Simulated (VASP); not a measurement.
# C (a cell with a defect) in VASP: notebook

The runs below take C (a cell with a defect) through single point, with PBE.

All numbers are computed with VASP 6.6.1; they aren't measurements. Logs are shortened: lines on timing, memory, paths and dates and some standing lists are left out, and cuts for length are marked.

**1. The cell of the first run**

The cell holds a defect, 15 atoms: a = 5.051 Å, b = 5.051 Å, c = 5.051 Å, α = 60.00°, β = 60.00°, γ = 60.00°.

**2. Single point, PBE**

File INCAR:

```
ALGO = Normal
EDIFF = 1E-6
ENCUT = 520
GGA = PE
ISIF = 2
ISMEAR = 0
LASPH = True
LCHARG = True
LELF = True
LREAL = Auto
LVHAR = True
LWAVE = False
NBANDS = 43
NELM = 60
PREC = Accurate
SIGMA = 0.05
```

File KPOINTS:

```
k-points
0
Gamma
  6 6 6
```

File POSCAR:

```
C
1.0
    3.5715485858      0.0000000000     -3.5715485858
    0.0000000000      3.5715485858     -3.5715485858
    3.5715485858      3.5715485858      0.0000000000
C
15
Direct
    0.2500000000      0.2500000000      0.2500000000
    0.2500000000      0.7500000000      0.7500000000
    0.2500000000      0.7500000000      0.2500000000
    0.7500000000      0.2500000000      0.7500000000
    0.7500000000      0.2500000000      0.2500000000
    0.7500000000      0.7500000000      0.7500000000
    0.7500000000      0.7500000000      0.2500000000
    0.1250000000      0.1250000000      0.1250000000
    0.1250000000      0.1250000000      0.6250000000
    0.1250000000      0.6250000000      0.1250000000
    0.0518540358      0.4843750000      0.7318854821
    0.6250000000      0.1250000000      0.1250000000
    0.6250000000      0.1250000000      0.6250000000
    0.6250000000      0.6250000000      0.1250000000
    0.6250000000      0.6250000000      0.6250000000
```

Potentials or basis: VASP PAW PBE potentials, release 64 (C).

Started as:

```bash
$ cat potpaw_PBE.64/C/POTCAR > POTCAR
$ mpirun -np 1 vasp_std > vasp.out
```

OUTCAR:

```text
EDIFF = 1E-6
   ENCUT = 520
   GGA = PE
   ISIF = 2
   ISMEAR = 0
   LASPH = True
   LREAL = Auto
   NELM = 60
   PREC = Accurate

 ion  position               nearest neighbor table
   1  0.250  0.250  0.250-   8 1.55   9 1.55  10 1.55  12 1.55
   2  0.250  0.750  0.750-   9 1.55  10 1.55  15 1.55
   3  0.250  0.750  0.250-   8 1.55  10 1.55  14 1.55
   4  0.750  0.250  0.750-   9 1.55  12 1.55  13 1.55  15 1.55
   5  0.750  0.250  0.250-   8 1.55  12 1.55  13 1.55  14 1.55
   6  0.750  0.750  0.750-  11 1.44  13 1.55  14 1.55  15 1.55
   7  0.750  0.750  0.250-  10 1.55  12 1.55  14 1.55  15 1.55
   8  0.125  0.125  0.125-   1 1.55   3 1.55   5 1.55  11 1.96
   9  0.125  0.125  0.625-   1 1.55   2 1.55   4 1.55  11 1.96
  10  0.125  0.625  0.125-   1 1.55   2 1.55   3 1.55   7 1.55
  11  0.052  0.484  0.732-   6 1.44   9 1.96   8 1.96
  12  0.625  0.125  0.125-   1 1.55   4 1.55   5 1.55   7 1.55
  13  0.625  0.125  0.625-   4 1.55   5 1.55   6 1.55
  14  0.625  0.625  0.125-   3 1.55   5 1.55   6 1.55   7 1.55
  15  0.625  0.625  0.625-   2 1.55   4 1.55   6 1.55   7 1.55

  LATTYP: Found a face centered cubic cell.
 ALAT       =     7.1430971716

  Lattice vectors:

 A1 = (   3.5715485858,   0.0000000000,  -3.5715485858)
 A2 = (   0.0000000000,   3.5715485858,  -3.5715485858)
 A3 = (   3.5715485858,   3.5715485858,   0.0000000000)

Analysis of symmetry for initial positions (statically):
=====================================================================
 Subroutine PRICEL returns:
 Original cell was already a primitive cell.

 Routine SETGRP: Setting up the symmetry group for a
 face centered cubic supercell.

 Subroutine GETGRP returns: Found  2 space group operations
 (whereof  2 operations were pure point group operations)
 out of a pool of 48 trial point group operations.

The static configuration has the point symmetry C_1h.

Analysis of symmetry for dynamics (positions and initial velocities):
=====================================================================
 Subroutine PRICEL returns:
 Original cell was already a primitive cell.

 Routine SETGRP: Setting up the symmetry group for a
 face centered cubic supercell.

 Subroutine GETGRP returns: Found  2 space group operations
 (whereof  2 operations were pure point group operations)
 out of a pool of 48 trial point group operations.

The dynamic configuration has the point symmetry C_1h.

 Subroutine INISYM returns: Found  2 space group operations
 (whereof  2 operations are pure point group operations),
 and found     1 'primitive' translations

----------------------------------------------------------------------------------------

                                     Primitive cell

  volume of cell :      91.1171

  direct lattice vectors                    reciprocal lattice vectors
     3.571548586  0.000000000 -3.571548586     0.139995296 -0.139995296 -0.139995296
     0.000000000  3.571548586 -3.571548586    -0.139995296  0.139995296 -0.139995296
     3.571548586  3.571548586  0.000000000     0.139995296  0.139995296  0.139995296

  length of vectors
     5.050932449  5.050932449  5.050932449     0.242478965  0.242478965  0.242478965

  position of ions in fractional coordinates (direct lattice)
     0.250000000  0.250000000  0.250000000
     0.250000000  0.750000000  0.750000000
     0.250000000  0.750000000  0.250000000
     0.750000000  0.250000000  0.750000000
     0.750000000  0.250000000  0.250000000
     0.750000000  0.750000000  0.750000000
     0.750000000  0.750000000  0.250000000
     0.125000000  0.125000000  0.125000000
     0.125000000  0.125000000  0.625000000
     0.125000000  0.625000000  0.125000000
     0.051854036  0.484375000  0.731885482
     0.625000000  0.125000000  0.125000000
     0.625000000  0.125000000  0.625000000
     0.625000000  0.625000000  0.125000000
     0.625000000  0.625000000  0.625000000

  ion indices of the primitive-cell ions
   primitive index   ion index
                 1           1
                 2           2
                 3           3
                 4           4
                 5           5
                 6           6
                 7           7
                 8           8
                 9           9
                10          10
                11          11
                12          12
                13          13
                14          14
                15          15

----------------------------------------------------------------------------------------

 KPOINTS: k-points

Automatic generation of k-mesh.
 Grid dimensions read from file:
 generate k-points for:    6    6    6

 Generating k-lattice:

  Cartesian coordinates                     Fractional coordinates (reciprocal lattice)
     0.023332549 -0.023332549 -0.023332549     0.166666667  0.000000000  0.000000000
    -0.023332549  0.023332549 -0.023332549     0.000000000  0.166666667  0.000000000
     0.023332549  0.023332549  0.023332549     0.000000000  0.000000000  0.166666667

  Length of vectors
     0.040413161  0.040413161  0.040413161

  Shift w.r.t. Gamma in fractional coordinates (k-lattice)
     0.000000000  0.000000000  0.000000000

 Subroutine IBZKPT returns following result:
 ===========================================

 Found     68 irreducible k-points:

 Following reciprocal coordinates:
            Coordinates               Weight
  0.000000  0.000000  0.000000      1.000000
  0.166667  0.000000  0.000000      2.000000
  0.000000  0.166667  0.000000      2.000000
  0.000000  0.000000  0.166667      4.000000
  0.333333  0.000000  0.000000      2.000000
  0.000000  0.333333  0.000000      2.000000
[... 16 lines left out ...]
  0.166667  0.166667 -0.333333      4.000000
  0.500000  0.333333  0.500000      4.000000
 [... further k-points ...]
   k-points           NKPTS =     68   k-points in BZ     NKDIM =     68   number of bands    NBANDS=     43
   number of dos      NEDOS =    301   number of ions     NIONS =     15
   total plane-waves  NPLWV =  64000
   dimension x,y,z NGX =    40 NGY =   40 NGZ =   40
   dimension x,y,z NGXF=    80 NGYF=   80 NGZF=   80
   ions per type =              15
   NGX,Y,Z   is equivalent  to a cutoff of  13.17, 13.17, 13.17 a.u.
   NGXF,Y,Z  is equivalent  to a cutoff of  26.33, 26.33, 26.33 a.u.
 SYSTEM =  unknown system
   PREC   = accura    normal or accurate (medium, high low for compatibility)
   ISTART =      0    job   : 0-new  1-cont  2-samecut
   ICHARG =      2    charge: 1-file 2-atom 10-const
   ISPIN  =      1    spin polarized calculation?
   LNONCOLLINEAR =      F non collinear calculations
   LSORBIT =      F    spin-orbit coupling
   LASPH  =      T    aspherical Exc in radial PAW
   ENCUT  =  520.0 eV  38.22 Ry    6.18 a.u.   9.39  9.39  9.39*2*pi/ulx,y,z
   NELM   =     60;   NELMIN=  2; NELMDL= -5     # of ELM steps
   EDIFF  = 0.1E-05   stopping-criterion for ELM
   LREAL  =      T    real-space projection
   EDIFFG = 0.1E-04   stopping-criterion for IOM
   NSW    =      0    number of steps for IOM
   IBRION =     -1    ionic relax: 0-MD 1-quasi-New 2-CG
   NFREE  =      0    steps in history (QN), initial steepest desc. (CG)
   ISIF   =      2    stress and relaxation
   ISYM   =      2    0-nonsym 1-usesym 2-fastsym
   POTIM  = 0.5000    time-step for ionic-motion
   TEBEG  =    0.0;   TEEND  =   0.0 temperature during run
   PSTRESS=    0.0 pullay stress
   NELECT =      60.0000    total number of electrons
   NUPDOWN=      -1.0000    fix difference up-down
   EMIN   =  10.00;   EMAX   =-10.00  energy-range for DOS
   EFERMI =   0.00;   METHOD = LEGACY
   ISMEAR =     0;   SIGMA  =   0.05  broadening in eV -4-tet -1-fermi 0-gaus
   EFERMI_NEDOS =   21; number of points for ismear=-14 and -15
   IALGO  =     38    algorithm
   IMIX   =      4    mixing-type and parameters
     AMIX     =   0.40;   BMIX     =  1.00
     AMIX_MAG =   1.60;   BMIX_MAG =  1.00
  volume/ion in A,a.u.               =       6.07        40.99
  Fermi-wavevector in a.u.,A,eV,Ry     =   1.424269  2.691478 27.599992  2.028542
  Thomas-Fermi vector in A             =   2.544778
   LORBIT       =      0    0 simple, 1 ext, 2 COOP (PROOUT), +10 PAW based schemes
   GGA     = PE    functional components
   LHFCALC =     F    Hartree Fock is set to
   AEXX    =    0.0000 exact exchange contribution
   IVDW    =     0    specifies the selected vdW correction
   LEPSILON=     F    determine dielectric tensor
   LRPA    =     F    only Hartree local field effects (RPA)
 non-spin polarized calculation
 Gauss-broadening in eV      SIGMA  =   0.05
  energy-cutoff  :      520.00
  volume of cell :       91.12
 maximum number of plane-waves:      2475
 NGX is ok and might be reduce to    40
   NGX = 19   NGY = 19   NGZ = 19

 number of electron      59.9999996 magnetization

 Free energy of the ion-electron system (eV)
  ---------------------------------------------------
  ext. energy  EPLUGINS =         0.00000000
  ---------------------------------------------------
  free energy    TOTEN  =      -125.71172296 eV

  energy without entropy =     -125.70854619  energy(sigma->0) =     -125.71013458

 E-fermi :   9.2548     XC(G=0): -12.9658

 val. band max:        9.2441013529   @ k =   0.3333   0.0000   0.5000
 cond. band min:       9.2603533461   @ k =   0.0000  -0.3333   0.3333
 fundamental gap:      0.0162519932
 Fermi energy:         9.2548214441

 k-point     1 :       0.0000    0.0000    0.0000
  band No.  band energies     occupation
      1     -12.2204      2.00000
      2      -7.3114      2.00000
      3      -6.7680      2.00000
      4      -6.4115      2.00000
      5      -5.7276      2.00000
      6      -4.7588      2.00000
[... 1069 lines left out ...]
     41      17.2090      0.00000
     42      18.0204      0.00000

 [... further k-points ...]

 [bands above 42 left out]

------------------------ aborting loop because EDIFF is reached ----------------------------------------

  FORCE on cell =-STRESS in cart. coord.  units (eV):
  Direction    XX          YY          ZZ          XY          YZ          ZX
  --------------------------------------------------------------------------------------
  -------------------------------------------------------------------------------------
  Total       -0.6614081     -0.6614081     -4.5990882      4.8018245      9.8011917     -9.8011932
  in kB      -11.6300186    -11.6300186    -80.8691047     84.4339649    172.3414665   -172.3414931
  external PRESSURE =     -34.7097139 kB  Pullay stress =       0.0000000 kB

 VOLUME and BASIS-vectors are now :
 -----------------------------------------------------------------------------
  energy-cutoff  :      520.00
  volume of cell :       91.12
      direct lattice vectors                 reciprocal lattice vectors
     3.571548586  0.000000000 -3.571548586     0.139995296 -0.139995296 -0.139995296
     0.000000000  3.571548586 -3.571548586    -0.139995296  0.139995296 -0.139995296
     3.571548586  3.571548586  0.000000000     0.139995296  0.139995296  0.139995296

 POSITION                                       TOTAL-FORCE (eV/Angst)
 -----------------------------------------------------------------------------------
      1.78577      1.78577     -1.78577        -0.200956      0.200956     -0.333822
      3.57155      5.35732     -3.57155         2.064440      1.683931     -0.944146
      1.78577      3.57155     -3.57155        -1.683931     -2.064440     -0.944146
      5.35732      3.57155     -3.57155        -1.029538      0.230813      1.168957
      3.57155      1.78577     -3.57155        -0.230813      1.029538      1.168957
      5.35732      5.35732     -5.35732        -1.635714      1.635714      3.394396
      3.57155      3.57155     -5.35732         0.048246     -0.048246     -0.295694
      0.89289      0.89289     -0.89289         1.036566      2.699947      1.085589
      2.67866      2.67866     -0.89289        -2.699947     -1.036566      1.085589
      0.89289      2.67866     -2.67866         0.127015     -0.127015      0.067141
      2.79916      4.34393     -1.91517         3.434742     -3.434742     -6.741714
      2.67866      0.89289     -2.67866         0.097431     -0.097431     -0.032354
      4.46444      2.67866     -2.67866         2.646456     -2.646456     -2.321073
      2.67866      2.67866     -4.46444         0.040931      2.014930      1.821160
      4.46444      4.46444     -4.46444        -2.014930     -0.040931      1.821160
 -----------------------------------------------------------------------------------
    total drift:                                0.001782     -0.001782     -0.000299

  FREE ENERGIE OF THE ION-ELECTRON SYSTEM (eV)
  ---------------------------------------------------
  free  energy   TOTEN  =      -125.7117229589 eV

  energy  without entropy=     -125.7085461915  energy(sigma->0) =     -125.71013458
```

Wall time 9.2 min (1 thread of AMD EPYC 9R14 (Zen 4), shared host); peak memory 0.29 GiB.

What came out:

```
Free energy            : -125.7117 eV
Pressure               : -3.5 GPa
Largest force          : 8.309 eV/Å
Band gap on the k mesh : zero (bands 30 and 31 overlap by 1.67 eV)
```

Forces in eV/Å, atoms in the order of the input:
```
C   -0.201  0.201 -0.334
C    2.064  1.684 -0.944
C   -1.684 -2.064 -0.944
C   -1.030  0.231  1.169
C   -0.231  1.030  1.169
C   -1.636  1.636  3.394
C    0.048 -0.048 -0.296
C    1.037  2.700  1.086
C   -2.700 -1.037  1.086
C    0.127 -0.127  0.067
C    3.435 -3.435 -6.742
C    0.097 -0.097 -0.032
C    2.646 -2.646 -2.321
C    0.041  2.015  1.821
C   -2.015 -0.041  1.821
```

Caveat: the cell differs from its parent crystal (atoms taken out, atom 11 moved 0.375 of the way to it and +0.525 Å across, host rigid).

**3. Single point, PBE**

File INCAR:

```
SYSTEM = C
ALGO = Normal ; EDIFF = 1E-6
ENCUT = 520 ; GGA = PE
ISIF = 2 ; ISMEAR = 0
LASPH = .TRUE. ; LCHARG = .FALSE.
LREAL = Auto ; LWAVE = .FALSE.
NBANDS = 43 ; NELM = 100
PREC = Accurate ; SIGMA = 0.05
```

File KPOINTS:

```
k-points
0
G
  6 6 6
  0 0 0
```

Edit POSCAR of step 2 so:

```diff
@@ -18,3 +18,3 @@
     0.1250000000      0.6250000000      0.1250000000
-    0.0518540358      0.4843750000      0.7318854821
+    0.2293959642      0.6718750000      0.5493645179
     0.6250000000      0.1250000000      0.1250000000
```

Potentials or basis: VASP PAW PBE potentials, release 64 (C).

Started as:

```bash
$ cat potpaw_PBE.64/C/POTCAR > POTCAR
$ mpirun -np 1 vasp_std > vasp.out
```

OUTCAR:

```text
SYSTEM = C
   EDIFF = 1E-6
   ENCUT = 520
   GGA = PE
   ISIF = 2
   ISMEAR = 0
   LASPH = .TRUE.
   LREAL = Auto
   NELM = 100
   PREC = Accurate

 ion  position               nearest neighbor table
   1  0.250  0.250  0.250-   8 1.55   9 1.55  10 1.55  12 1.55
   2  0.250  0.750  0.750-  11 1.32  10 1.55   9 1.55  15 1.55
   3  0.250  0.750  0.250-  11 1.32  10 1.55   8 1.55  14 1.55
[... 1325 lines left out ...]
 -----------------------------------------------------------------------------
  energy-cutoff  :      520.00
  volume of cell :       91.12
      direct lattice vectors                 reciprocal lattice vectors
     3.571548586  0.000000000 -3.571548586     0.139995296 -0.139995296 -0.139995296
     0.000000000  3.571548586 -3.571548586    -0.139995296  0.139995296 -0.139995296
     3.571548586  3.571548586  0.000000000     0.139995296  0.139995296  0.139995296

 POSITION                                       TOTAL-FORCE (eV/Angst)
 -----------------------------------------------------------------------------------
      1.78577      1.78577     -1.78577         0.075588     -0.075588     -0.699946
      3.57155      5.35732     -3.57155         3.642442      3.134912     -4.033027
      1.78577      3.57155     -3.57155        -3.134912     -3.642442     -4.033027
      5.35732      3.57155     -3.57155         0.076160      0.393143      0.078500
      3.57155      1.78577     -3.57155        -0.393143     -0.076160      0.078500
      5.35732      5.35732     -5.35732        -1.258208      1.258208     -0.239449
      3.57155      3.57155     -5.35732         0.024483     -0.024483     -0.211541
      0.89289      0.89289     -0.89289         0.463005      1.273394      1.228365
      2.67866      2.67866     -0.89289        -1.273394     -0.463005      1.228365
      0.89289      2.67866     -2.67866         0.038870     -0.038870      1.345316
      2.78138      4.36172     -3.21893        -2.535672      2.535672     10.904819
      2.67866      0.89289     -2.67866        -0.040693      0.040693     -0.094159
      4.46444      2.67866     -2.67866         1.820137     -1.820137     -1.407276
      2.67866      2.67866     -4.46444         0.013196     -2.482141     -2.072719
      4.46444      4.46444     -4.46444         2.482141     -0.013196     -2.072719
 -----------------------------------------------------------------------------------
    total drift:                               -0.006786      0.006786      0.001021

  FREE ENERGIE OF THE ION-ELECTRON SYSTEM (eV)
  ---------------------------------------------------
  free  energy   TOTEN  =      -126.9768076336 eV

  energy  without entropy=     -126.9745744020  energy(sigma->0) =     -126.97569102
```

OSZICAR:

```text
N       E                     dE             d eps       ncg     rms          rms(c)
DAV:   1     0.178173665081E+03    0.17817E+03   -0.31995E+04  5848   0.136E+03
DAV:   2    -0.117503358325E+03   -0.29568E+03   -0.28235E+03  7218   0.267E+02
DAV:   3    -0.131370427156E+03   -0.13867E+02   -0.13715E+02  7584   0.544E+01
DAV:   4    -0.131573876563E+03   -0.20345E+00   -0.20256E+00  7648   0.683E+00
DAV:   5    -0.131577796710E+03   -0.39201E-02   -0.39171E-02  7504   0.943E-01    0.150E+01
DAV:   6    -0.128032722277E+03    0.35451E+01   -0.38138E+00  6941   0.854E+00    0.888E+00
DAV:   7    -0.127014844179E+03    0.10179E+01   -0.28441E+00  7066   0.720E+00    0.319E+00
DAV:   8    -0.126972737644E+03    0.42107E-01   -0.31570E-01  7319   0.247E+00    0.152E+00
DAV:   9    -0.126977443580E+03   -0.47059E-02   -0.52414E-02  7085   0.108E+00    0.364E-01
DAV:  10    -0.126976651327E+03    0.79225E-03   -0.68540E-03  7114   0.369E-01    0.145E-01
DAV:  11    -0.126976779326E+03   -0.12800E-03   -0.11751E-03  7253   0.163E-01    0.293E-02
DAV:  12    -0.126976797358E+03   -0.18032E-04   -0.61122E-05  7360   0.412E-02    0.176E-02
DAV:  13    -0.126976806771E+03   -0.94125E-05   -0.11282E-05  7200   0.188E-02    0.550E-03
DAV:  14    -0.126976807634E+03   -0.86263E-06   -0.13492E-06  4904   0.640E-03
   1 F= -.12697681E+03 E0= -.12697569E+03  d E =-.223323E-02
```

It took 8.4 min on 1 thread of AMD EPYC 9R14 (Zen 4), shared host; peak memory 0.29 GiB.

What came out:

* Free energy: -126.9768 eV
* Pressure: 7.7 GPa
* Largest force: 11.479 eV/Å
* Band gap on the k mesh: zero (bands 30 and 31 overlap by 1.13 eV)

Forces in eV/Å, atoms in the order of the input:
```
C    0.076 -0.076 -0.700
C    3.642  3.135 -4.033
C   -3.135 -3.642 -4.033
C    0.076  0.393  0.079
C   -0.393 -0.076  0.079
C   -1.258  1.258 -0.239
C    0.024 -0.024 -0.212
C    0.463  1.273  1.228
C   -1.273 -0.463  1.228
C    0.039 -0.039  1.345
C   -2.536  2.536 10.905
C   -0.041  0.041 -0.094
C    1.820 -1.820 -1.407
C    0.013 -2.482 -2.073
C    2.482 -0.013 -2.073
```

Levels at points of the mesh, in eV from the Fermi level:
```
           k point  band 26  band 27  band 28  band 29  band 30  band 31  band 32  band 33  band 34  band 35
(0.00, 0.00, 0.00)    -2.98    -2.38    -2.26    -1.32     0.67     1.02     1.51     2.71     4.00     4.07
(0.50, 0.00, 0.00)    -4.79    -3.74    -2.71    -2.66    -1.80     0.91     0.97     3.49     5.08     5.16
(0.00, 0.50, 0.00)    -4.38    -4.25    -3.83    -1.74    -0.68     0.61     1.34     2.49     4.95     5.08
(0.00, 0.00, 0.50)    -4.02    -3.22    -2.97    -2.86    -2.18     0.72     1.47     2.87     4.86     5.03
(0.50, 0.50, 0.00)    -4.50    -4.41    -4.27    -2.84    -2.28     0.53     0.87     2.94     3.90     5.50
(0.00, 0.50, 0.50)    -4.76    -4.17    -3.32    -2.07    -1.84    -0.21     1.18     2.56     4.24     5.13
```

Caveat: the cell differs from its parent crystal (atoms taken out, atom 11 moved -0.125 of the way to it and -0.525 Å across, host rigid).

(Part 1 of 2 ends here.)

The gap in the log of VASP goes by the Fermi energy; the results here count the filled bands.